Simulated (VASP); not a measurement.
Co: single point with r2SCAN

Crystal: Co.

```
Co
1.0
     2.76315    0.00000    0.00000
     0.00000    2.76315    0.00000
     0.00000    0.00000    2.76315
Co
2
Cartesian
  0.0000 0.0000 0.0000
  1.3816 1.3816 1.3816
```

This isn't the form of Co at room conditions, which is hcp.

```json
{
  "Program": "VASP 6.6.1",
  "Task": "single point",
  "Functional": "r2SCAN",
  "Potentials or basis": "VASP PAW PBE potentials, release 64 (Co)",
  "Cutoff": "600 eV",
  "k mesh": "11 × 11 × 11",
  "Occupations": "fermi-dirac, width 0.05 eV",
  "Spin": "non-collinear spin, typed start, spin-orbit coupling",
  "Starting moments": "[[-0.0, -0.0, -2.01], [-0.0, -0.0, -2.01]] μB",
  "Dipole correction": "no",
  "Second try": "timeout",
  "Further INCAR settings": "ALGO = Normal; EDIFF = 1e-06; NBANDS = 30"
}
```

```json
{
  "Pressure": "9.0 GPa",
  "Net moment": "3.81 μB per cell",
  "Valence electrons inside the program's atomic spheres": "Co 8.35"
}
```

Stress tensor (GPa, compression positive):
```
9.04 0.00 0.00
0.00 9.04 0.00
0.00 0.00 8.94
```

Moments on the atoms (μB; x, y, z):
```
Co   0.00  0.00 -1.96
Co   0.00  0.00 -1.96
```

Wall time 13 min on 8 MPI ranks on Intel(R) Xeon(R) Platinum 8488C (Sapphire Rapids), on a shared host, peak memory 0.38 GiB a rank.

Caveat: the cell stands under pressure; the PAW data sets were made with another functional, which shifts forces and pressure a little.
